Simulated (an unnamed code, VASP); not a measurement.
One calculation of MoS2, two programs

INCAR

```
SYSTEM = MoS2
PREC = Accurate ; ENCUT = 600
EDIFF = 1E-6 ; ISMEAR = -1
SIGMA = 0.05 ; LREAL = .False.
LASPH = .True. ; NELM = 100
ALGO = Normal ; ISIF = 3
LWAVE = .False. ; LCHARG = .False.
GGA = PE ; IBRION = 2
NSW = 60 ; EDIFFG = -0.01
```

File KPOINTS:

```
Automatic mesh
0
Gamma
  10 10 3
  0 0 0
```

POSCAR

```
MoS2
1.0
    3.1690000000      0.0000000000      0.0000000000
   -1.5845000000      2.7444345046      0.0000000000
    0.0000000000      0.0000000000     12.3240000000
Mo S
2 4
Direct
    0.6666666667      0.3333333333      0.7500000000
    0.3333333333      0.6666666667      0.2500000000
    0.6666666667      0.3333333333      0.3770000000
    0.3333333333      0.6666666667      0.8770000000
    0.6666666667      0.3333333333      0.1230000000
    0.3333333333      0.6666666667      0.6230000000
```

File input.yaml:

```yaml
crystal:
  lattice:
    - [3.169, 0.0, 0.0]
    - [-1.5845, 2.7444345046, 0.0]
    - [0.0, 0.0, 12.324]
  atoms:
    - { symbol: Mo, position: [0.6666666667, 0.3333333333, 0.75] }
    - { symbol: Mo, position: [0.3333333333, 0.6666666667, 0.25] }
    - { symbol: S, position: [0.6666666667, 0.3333333333, 0.377] }
    - { symbol: S, position: [0.3333333333, 0.6666666667, 0.877] }
    - { symbol: S, position: [0.6666666667, 0.3333333333, 0.123] }
    - { symbol: S, position: [0.3333333333, 0.6666666667, 0.623] }
hamiltonian:
  xc: pbe
  pseudopotentials: { kind: paw }
kpoints:
  mp_grid: { grid: [10, 10, 3] }
scf:
  occupations: { method: fermi_dirac, width: 0.05 }
output:
  forces: true
  stress: true
relax:
  f_tol: 0.01
  max_steps: 40
  cell: { stress_tol: 0.05 }
```

Alike in both runs: task relaxation of cell and atoms; functional PBE; k mesh 10 × 10 × 3; occupations fermi-dirac, width 0.05 eV; no spin polarisation.

|  | VASP | unnamed code |
| --- | --- | --- |
| version | VASP 6.6.1 | unnamed code |
| potentials or method | VASP PAW PBE potentials, release 64 (Mo_sv, S) | unnamed-code PAW |
| plane-wave cutoff (eV) | 600 | 420 |
| valence electrons in the cell | 52 | 52 |

The unnamed code gave:

```
relaxed volume (Å³/atom)                                                      : 21.63
relaxed length of the cell vector where the two differ most in proportion (Å) : 14.770
```

Problem. Estimate VASP's values.

Solution. Relaxed volume (Å³/atom): 20.73; relaxed length of the cell vector where the two differ most in proportion (Å): 14.151.

Noted on VASP's run: the volume moved by over 15 %. Noted on the unnamed code's run: the volume moved by over 15 %; odd divisions of the mesh miss points on the zone boundary, where band edges often lie, so the gap on the mesh can be too wide; the plane-wave basis is chosen anew once the cell has moved, so the energies of steps on either side of that aren't comparable.

Time and hardware:

- unnamed code: 136 s of wall time on 2 threads of an Intel Xeon at 2.5 GHz (Skylake/Cascade Lake), started by `dft run input.yaml --threads 2 --pin off --max-ram 5632MiB --backend cpu --events-out ev --progress --plain --runs-dir out`.

Each time is that of a single run on a host shared with other jobs, which can slow it. The unnamed code's time covers its whole relaxation, of 14 steps. The unnamed code was a development build.
